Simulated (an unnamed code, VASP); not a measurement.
One calculation of CuSnO, two programs

```xyz
3
Lattice="4.3369 0.0000 0.0000 -2.1685 3.7559 0.0000 0.0000 0.0000 4.0854" Properties=species:S:1:pos:R:3 pbc="T T T"
Cu    2.1685    1.2520    0.0000
Sn    0.0000    0.0000    2.0427
O     2.1685    1.2520    2.0427
```

Change from the starting cell: species swapped into the LiNiN type (P-6m2, No. 187).

Alike in both runs: task relaxation of cell and atoms; functional PBE; k mesh 6 × 6 × 4; occupations gaussian, width 0.1 eV; collinear spin.

|  | VASP | unnamed code |
| --- | --- | --- |
| version | VASP 6.6.1 | unnamed code |
| potentials or method | VASP PAW PBE potentials, release 64 (Cu, Sn_d, O), cutoff 600 eV | scalar-relativistic, plane waves, PAW |
| valence electrons in the cell | 31 | 39 |

|  | VASP | unnamed code | unnamed code less VASP |
| --- | --- | --- | --- |
| gap on the k mesh at the Fermi level, each at its own relaxed structure (eV) | none | none | - |
| net moment per atom (μB) | 0.00 | 0.00 | 0.000 |
| relaxed volume (Å³/atom) | 20.04 | 20.07 | +0.029 |
| relaxed length of the cell vector where the two differ most (Å) | 3.772 | 3.757 | -0.0148 |

A gap of «none» marks a metal or a gap that the smearing closes. VASP's potentials hold 31 valence electrons a cell and the unnamed code's 39, so a difference there can come from the potentials and not from the codes. The unnamed code's warnings: seeded moment not kept.

The k mesh is coarse, so the values compare programs but aren't converged.

Time and hardware:

- unnamed code: 84 s of wall time on 1 thread of an Arm Neoverse V1, started by `dft run input.yaml --threads 1 --pin off --max-ram 2560MiB --backend cpu --events-out ev --progress --plain --runs-dir out`.

Each time is that of a single run on a host shared with other jobs, which can slow it. The unnamed code's time covers its whole relaxation, of 8 steps. The unnamed code was a development build.
